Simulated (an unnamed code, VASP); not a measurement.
**Zn: VASP beside the unnamed code**

```
CELL_PARAMETERS angstrom
2.66480 0.00000 0.00000
-1.33240 2.30778 0.00000
0.00000 0.00000 5.34244
ATOMIC_POSITIONS crystal
Zn 0.33333 0.66667 0.25000
Zn 0.66667 0.33333 0.75000
```

Change from the starting cell: strain +0.000 along x and y, +0.080 along z, atoms carried along.

Alike in both runs: task single point; functional PBE; k mesh 24 × 24 × 10; occupations gaussian, width 0.15 eV; no spin polarisation.

```csv
,VASP,unnamed code
version,VASP 6.6.1,unnamed code
potentials or method,"VASP PAW PBE potentials, release 64 (Zn)","scalar-relativistic, plane waves, PAW"
plane-wave cutoff (eV),520,420
valence electrons in the cell,24,24
```

|  | VASP | unnamed code | unnamed code less VASP |
| --- | --- | --- | --- |
| gap on the k mesh at the Fermi level (eV) | none | none | - |
| pressure (GPa) | -2.9 | -3.4 | -0.59 |
| traceless stress, the component that is largest in VASP (GPa) | -0.24 | -0.09 | +0.154 |

A gap of «none» marks a metal or a gap that the smearing closes. With one functional, cell and mesh, what is left measures potentials, basis and numerics.

How long it took:

|  | VASP | unnamed code |
| --- | --- | --- |
| wall time | not given | 7.5 s |
| run on | 1 core | 1 thread |
| processor | AMD EPYC 9R45 (Zen 5) | Arm Neoverse V2 |
| launch command | `mpirun -np 1 vasp_std > vasp.out` | `dft run input.yaml --threads 1 --pin off --max-ram 2560MiB --backend cpu --events-out ev --progress --plain --runs-dir out` |

Each run was timed once on a host shared with other jobs, which can slow it. A time includes anything else that the run computed. The unnamed code was a development build.
